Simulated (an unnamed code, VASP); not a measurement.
## MoS2 in VASP and in the unnamed code

```
CELL_PARAMETERS angstrom
3.10038 0.00000 0.00000
-1.55019 2.68501 0.00000
0.00000 0.00000 13.83639
ATOMIC_POSITIONS crystal
Mo 0.33333 0.66667 0.25000
Mo 0.66667 0.33333 0.75000
S 0.33333 0.66667 0.62599
S 0.66667 0.33333 0.12599
S 0.33333 0.66667 0.87401
S 0.66667 0.33333 0.37401
```

Alike in both runs: task single point; functional PBEsol; k mesh 12 × 12 × 4; no spin polarisation.

|  | VASP | unnamed code |
| --- | --- | --- |
| version | VASP 6.6.1 | unnamed code |
| potentials or method | VASP PAW PBE potentials, release 64 (Mo_sv, S) | scalar-relativistic, plane waves, PAW |
| plane-wave cutoff (eV) | 520 | 420 |
| occupations | methfessel-paxton of order 1, width 0.144 eV | cold, width 0.2 eV |
| valence electrons in the cell | 52 | 52 |

The unnamed code gave:

* gap on the k mesh at the Fermi level (eV): 0.99
* least direct gap on the mesh (eV): 1.72
* pressure (GPa): -9.8
* traceless stress, the component that is largest in VASP (GPa): -12.57
* rms of the force components (eV/Å): 1.072

Q: Which values does VASP return?

A: gap on the k mesh at the Fermi level (eV): 1.00; least direct gap on the mesh (eV): 1.73; pressure (GPa): -9.8; traceless stress, the component that is largest in VASP (GPa): -12.60; rms of the force components (eV/Å): 1.071.

VASP's potentials were made for PBE, not for PBEsol. Atom by atom the forces differ by 0.001 eV/Å (rms over components).

Time and hardware:

|  | VASP | unnamed code |
| --- | --- | --- |
| wall time | not given | 5.1 s |
| run on | 1 core | 2 threads |
| processor | AMD EPYC 9R45 (Zen 5) | AMD EPYC 7R43 (Zen 3) |
| launch command | `mpirun -np 1 vasp_std > vasp.out` | `dft run input.yaml --threads 2 --pin off --max-ram 4096MiB --backend cpu --events-out ev --progress --plain --runs-dir out` |

Each run was timed once on a host shared with other jobs, which can slow it. A time includes anything else that the run computed. The unnamed code was a development build. These times show the scale of the cost.
